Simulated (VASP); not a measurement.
# CdTe (F-43m) in VASP: vibrations by perturbation theory with LDA

Aim: the vibrations by perturbation theory of CdTe with LDA.

Everything below comes from runs of VASP 6.6.1. Logs are shortened: lines on timing, memory, paths and dates and some standing lists are left out, and cuts for length are marked.

### Step 1. The cell of the first run

It takes space group F-43m (No. 216, cubic). Conventional cell: a = 6.409 Å, b = 6.409 Å, c = 6.409 Å, α = 90.00°, β = 90.00°, γ = 90.00°. Cd (site symmetry -43m) has 4 Te at 2.78 Å within 3.7 Å. Te (site symmetry -43m) has 4 Cd at 2.78 Å within 3.7 Å.

### Step 2. Vibrations by perturbation theory, LDA

INCAR

```
SYSTEM = CdTe
  PREC = Accurate
  ENCUT = 500
  EDIFF = 1E-8
  ISMEAR = 0
  SIGMA = 0.01
  LREAL = .False.
  LASPH = .True.
  NELM = 120
  ALGO = Normal
  ISIF = 2
  LWAVE = .False.
  LCHARG = .False.
  NBANDS = 16
  IBRION = 8
  NSW = 1
  LEPSILON = .True.
  GGA_COMPAT = .False.
```

KPOINTS

```
Automatic mesh
0
Gamma
  8 8 8
  0 0 0
```

POSCAR

```
CdTe
1.0
    0.0000000000      3.2045940873      3.2045940873
    3.2045940873      0.0000000000      3.2045940873
    3.2045940873      3.2045940873      0.0000000000
Cd Te
1 1
Direct
    0.0000000000      0.0000000000      0.0000000000
    0.7500000000      0.7500000000      0.7500000000
```

Potentials or basis: VASP PAW LDA potentials, release 64 (Cd, Te).

On the command line:

```sh
cat potpaw_LDA.64/Cd/POTCAR potpaw_LDA.64/Te/POTCAR > POTCAR
mpirun -np 1 vasp_std > vasp.out
```

OUTCAR:

```text
SYSTEM = CdTe
   PREC = Accurate
   ENCUT = 500
   EDIFF = 1E-8
   ISMEAR = 0
   LREAL = .False.
   LASPH = .True.
   NELM = 120
   ISIF = 2
   IBRION = 8
   NSW = 1
   LEPSILON = .True.

 ion  position               nearest neighbor table
   1  0.000  0.000  0.000-   2 2.78   2 2.78   2 2.78   2 2.78
   2  0.750  0.750  0.750-   1 2.78   1 2.78   1 2.78   1 2.78

  LATTYP: Found a face centered cubic cell.
 ALAT       =     6.4091881746

  Lattice vectors:

 A1 = (   0.0000000000,   3.2045940873,   3.2045940873)
 A2 = (   3.2045940873,   0.0000000000,   3.2045940873)
 A3 = (   3.2045940873,   3.2045940873,   0.0000000000)

Analysis of symmetry for initial positions (statically):
=====================================================================
 Subroutine PRICEL returns:
 Original cell was already a primitive cell.

 Routine SETGRP: Setting up the symmetry group for a
 face centered cubic supercell.

 Subroutine GETGRP returns: Found 24 space group operations
 (whereof 24 operations were pure point group operations)
 out of a pool of 48 trial point group operations.

The static configuration has the point symmetry T_d .

Analysis of symmetry for dynamics (positions and initial velocities):
=====================================================================
 Subroutine PRICEL returns:
 Original cell was already a primitive cell.

 Routine SETGRP: Setting up the symmetry group for a
 face centered cubic supercell.

 Subroutine GETGRP returns: Found 24 space group operations
 (whereof 24 operations were pure point group operations)
 out of a pool of 48 trial point group operations.

The dynamic configuration has the point symmetry T_d .

 Subroutine INISYM returns: Found 24 space group operations
 (whereof 24 operations are pure point group operations),
 and found     1 'primitive' translations

----------------------------------------------------------------------------------------

                                     Primitive cell

  volume of cell :      65.8187

  direct lattice vectors                    reciprocal lattice vectors
     0.000000000  3.204594087  3.204594087    -0.156026001  0.156026001  0.156026001
     3.204594087  0.000000000  3.204594087     0.156026001 -0.156026001  0.156026001
     3.204594087  3.204594087  0.000000000     0.156026001  0.156026001 -0.156026001

  length of vectors
     4.531980420  4.531980420  4.531980420     0.270244961  0.270244961  0.270244961

  position of ions in fractional coordinates (direct lattice)
     0.000000000  0.000000000  0.000000000
     0.750000000  0.750000000  0.750000000

  ion indices of the primitive-cell ions
   primitive index   ion index
                 1           1
                 2           2

----------------------------------------------------------------------------------------

 KPOINTS: Automatic mesh

Automatic generation of k-mesh.
 Grid dimensions read from file:
 generate k-points for:    8    8    8

 Generating k-lattice:

  Cartesian coordinates                     Fractional coordinates (reciprocal lattice)
    -0.019503250  0.019503250  0.019503250     0.125000000  0.000000000  0.000000000
[... 605 lines left out ...]
  ---------------------------------------------------
  ---------------------------------------------------
  free energy    TOTEN  =        -2.15096732 eV

  energy without entropy =       -2.15096732

------------------------ aborting loop because EDIFF is reached ----------------------------------------

--------------------------------------- Ionic step        2  -------------------------------------------

------------------------ aborting loop because EDIFF is reached ----------------------------------------

--------------------------------------- Ionic step        3  -------------------------------------------

------------------------ aborting loop because EDIFF is reached ----------------------------------------

 PIEZOELECTRIC TENSOR FIELD DIRECTION 3  (e Angst)
 -----------------------------------------------------------------------------
    -0.00143  2.66193  0.00000           (  0.00001 -0.07492  0.00000)
     2.66193 -0.00143  0.00000           ( -0.07492  0.00001  0.00000)
     0.00000  0.00000 -0.00037           (  0.00000  0.00000 -0.00000)

 PIEZOELECTRIC TENSOR FIELD DIRECTION 3  (C/m^2)
 -----------------------------------------------------------------------------
    -0.00035  0.64798  0.00000
     0.64798 -0.00035  0.00000
     0.00000  0.00000 -0.00009

--------------------------------------- Ionic step        4  -------------------------------------------

------------------------ aborting loop because EDIFF is reached ----------------------------------------

[... ionic steps 5 to 6 ...]

--------------------------------------- Ionic step        7  -------------------------------------------

 Free energy of the ion-electron system (eV)
  ---------------------------------------------------
  ---------------------------------------------------
  free energy    TOTEN  =        -0.04960254 eV

  energy without entropy =       -0.04960254

------------------------ aborting loop because EDIFF is reached ----------------------------------------

 INTERNAL STRAIN TENSOR  FOR ION    2  DIRECTION 1   (eV/Angst):
 -----------------------------------------------------------------------------
    -0.00763  0.00000  0.00000
     0.00000  0.00641  6.33270
     0.00000  6.33270  0.00641

 MACROSCOPIC STATIC DIELECTRIC TENSOR (including local field effects in DFT)
 ------------------------------------------------------
          12.313514    -0.000000     0.000000
          -0.000000    12.313514     0.000000
           0.000000    -0.000000    12.313514
 ------------------------------------------------------

 PIEZOELECTRIC TENSOR (including local field effects)  for field in x, y, z        (e  Angst)
          XX          YY          ZZ          XY          YZ          ZX
  --------------------------------------------------------------------------------
  x     0.00000    -0.00000    -0.00000     0.00000     2.68164     0.00000
  y     0.00000     0.00000    -0.00000     0.00000     0.00000     2.68164
  z     0.00000    -0.00000     0.00000     2.68164     0.00000     0.00000

 PIEZOELECTRIC TENSOR (including local field effects)  for field in x, y, z        (C/m^2)
          XX          YY          ZZ          XY          YZ          ZX
  --------------------------------------------------------------------------------
  x     0.00000    -0.00000    -0.00000     0.00000     0.65277     0.00000
  y     0.00000     0.00000    -0.00000     0.00000     0.00000     0.65277
  z     0.00000    -0.00000     0.00000     0.65277     0.00000     0.00000

 BORN EFFECTIVE CHARGES (including local field effects) (in |e|, cummulative output)
 ---------------------------------------------------------------------------------
 ion    1
    1     2.22244    -0.00000    -0.00000
    2     0.00000     2.22244     0.00000
    3     0.00000     0.00000     2.22244
 ion    2
    1    -2.22244     0.00000     0.00000
    2     0.00000    -2.22244     0.00000
    3    -0.00000     0.00000    -2.22244

 INTERNAL STRAIN TENSOR FOR ION    2 for displacements in x,y,z  (eV/Angst):
          X           Y           Z          XY          YZ          ZX
  --------------------------------------------------------------------------------
  x     0.00000     0.00000     0.00000     0.00000     6.33270     0.00000
  y     0.00000     0.00000     0.00000     0.00000     0.00000     6.33270
  z     0.00000     0.00000     0.00000     6.33270     0.00000     0.00000

 SECOND DERIVATIVES (NOT SYMMETRIZED)
 ------------------------------------
               1X          1Y          1Z          2X          2Y          2Z
  1X    -4.929494    0.000000    0.000000    4.929494    0.000000    0.000000
  1Y     0.000000   -4.929494    0.000000    0.000000    4.929494    0.000000
  1Z     0.000000    0.000000   -4.929494    0.000000    0.000000    4.929494
  2X     4.950902    0.000000    0.000000   -4.950902    0.000000    0.000000
  2Y     0.000000    4.950902    0.000000    0.000000   -4.950902    0.000000
  2Z     0.000000    0.000000    4.950902    0.000000    0.000000   -4.950902

 Eigenvectors and eigenvalues of the dynamical matrix
 ----------------------------------------------------

   1 f  =    4.494478 THz    28.239635 2PiTHz  149.919633 cm-1    18.587657 meV
             X         Y         Z           dx          dy          dz
      0.000000  0.000000  0.000000     0.000000    0.728398    0.000000
      4.806891  4.806891  4.806891     0.000000   -0.685155    0.000000
[... 21 lines left out ...]
   6 f/i=    0.004860 THz     0.030536 2PiTHz    0.162111 cm-1     0.020099 meV
             X         Y         Z           dx          dy          dz
      0.000000  0.000000  0.000000     0.000000    0.000000   -0.685155
      4.806891  4.806891  4.806891     0.000000    0.000000   -0.728398

--------------------------------------------------------------------------------------------------------

 MACROSCOPIC STATIC DIELECTRIC TENSOR IONIC CONTRIBUTION
 ------------------------------------------------------
           2.748734     0.000000     0.000000
           0.000000     2.748734     0.000000
           0.000000     0.000000     2.748734
 ------------------------------------------------------

 ELASTIC MODULI CONTR FROM IONIC RELAXATION (kBar)
 Direction    XX          YY          ZZ          XY          YZ          ZX
 --------------------------------------------------------------------------------
 XX          -0.0000     -0.0000     -0.0000     -0.0000     -0.0000     -0.0000
 YY          -0.0000     -0.0000     -0.0000     -0.0000     -0.0000     -0.0000
 ZZ          -0.0000     -0.0000     -0.0000     -0.0000     -0.0000     -0.0000
 XY          -0.0000     -0.0000     -0.0000   -205.6263     -0.0000     -0.0000
 YZ          -0.0000     -0.0000     -0.0000     -0.0000   -205.6263     -0.0000
 ZX          -0.0000     -0.0000     -0.0000     -0.0000     -0.0000   -205.6263
 --------------------------------------------------------------------------------

 PIEZOELECTRIC TENSOR IONIC CONTR  for field in x, y, z        (C/m^2)
          XX          YY          ZZ          XY          YZ          ZX
  --------------------------------------------------------------------------------
  x    -0.00000    -0.00000    -0.00000    -0.00000    -0.70742    -0.00000
  y    -0.00000    -0.00000    -0.00000    -0.00000    -0.00000    -0.70742
  z    -0.00000    -0.00000    -0.00000    -0.70742    -0.00000    -0.00000
```

It took 8 min on 1 thread of Intel Xeon 8481C, shared host; peak memory 0.4 GiB.

What came out:

```
Electronic dielectric tensor (diagonal)                 : 12.31
Born charges (mean of the diagonal)                     : Cd +2.22; Te -2.22 e
Highest phonon frequency at Γ, LO-TO splitting left out : 150 cm⁻¹
```

Phonon frequencies in cm⁻¹ (negative: imaginary):
| q point | frequencies |
| --- | --- |
| (0.000, 0.000, 0.000) | 0 0 0 150 150 150 |

Electronic dielectric tensor:
```
12.31  0.00  0.00
 0.00 12.31  0.00
 0.00  0.00 12.31
```

Born effective charge tensors (e):
atom 1, Cd
```
2.22 0.00 0.00
0.00 2.22 0.00
0.00 0.00 2.22
```
atom 2, Te
```
-2.22  0.00  0.00
 0.00 -2.22  0.00
 0.00  0.00 -2.22
```

Caveat: spin-orbit coupling is left out, which moves the levels of the heavy elements.
